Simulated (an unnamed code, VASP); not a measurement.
**One calculation of TaCu19, two programs**

```xyz
20
Lattice="5.0391 0.0000 0.0000 -2.5196 4.3640 0.0000 0.0000 0.0000 20.2289" Properties=species:S:1:pos:R:3 pbc="T T T"
Cu    0.0000    0.0000    5.8753
Cu    3.7857    2.1857    5.9407
Cu    0.0000    4.3567    5.9407
Cu    1.2535    2.1857    5.9407
Cu    1.2492    0.7212    7.9554
Cu    0.0000    2.9094    8.0383
Cu    3.7900    0.7212    7.9554
Cu    2.5196    2.9216    7.9554
Cu    1.2598    3.6367   10.1144
Cu    0.0000    1.4547   10.1144
Cu   -1.2598    3.6367   10.1144
Cu    3.7900    2.1881   12.2735
Cu    2.5196    4.3640   12.1905
Cu    1.2492    2.1881   12.2735
Cu    0.0000    4.3518   12.2735
Cu    0.0000    2.9094   14.3536
Cu    1.2535    0.7237   14.2882
Cu    2.5196    2.9167   14.2882
Cu    3.7857    0.7237   14.2882
Ta    2.5196    1.4547   10.1145
```

Alike in both runs: functional PBEsol; k mesh 6 × 6 × 1; occupations methfessel-paxton of order 1, width 0.1 eV; no spin polarisation.

The unnamed code relaxed the structure, and its values are those at the end. VASP's run is a single point on that final structure, the one shown.

```csv
,VASP,unnamed code
version,VASP 6.6.1,unnamed code
potentials or method,"VASP PAW PBE potentials, release 64 (Cu, Ta_pv)","scalar-relativistic, plane waves, PAW"
plane-wave cutoff (eV),520,420
valence electrons in the cell,220,374
```

|  | VASP | unnamed code | unnamed code less VASP |
| --- | --- | --- | --- |
| gap on the k mesh at the Fermi level (eV) | none | none | - |
| rms of the force components (eV/Å) | 0.009 | 0.001 | -0.0081 |

VASP's potentials were made for PBE, not for PBEsol, and the unnamed code warns of the same on its side. A gap of «none» marks a metal or a gap that the smearing closes. With one functional, cell and mesh, what is left measures potentials, basis and numerics. VASP's potentials hold 220 valence electrons a cell and the unnamed code's 374, so a difference there can come from the potentials and not from the codes. The unnamed code's warnings: structure snapped to symmetry, vacuum density over bound.

Spin-orbit coupling is off throughout.

Run times:

|  | unnamed code | VASP |
| --- | --- | --- |
| wall time | 144 s | not given |
| run on | 4 threads | 1 core |
| processor | AMD EPYC 7R43 (Zen 3) | virtual AMD Turin |
| launch command | `dft run input.yaml --threads 4 --pin off --max-ram 10240MiB --backend cpu --events-out ev --progress --plain --runs-dir out` | `mpirun -np 1 vasp_std > vasp.out` |

Each run was timed once on a shared host, so it is rough. The unnamed code's time covers its whole relaxation, of 4 steps. The unnamed code was a development build.
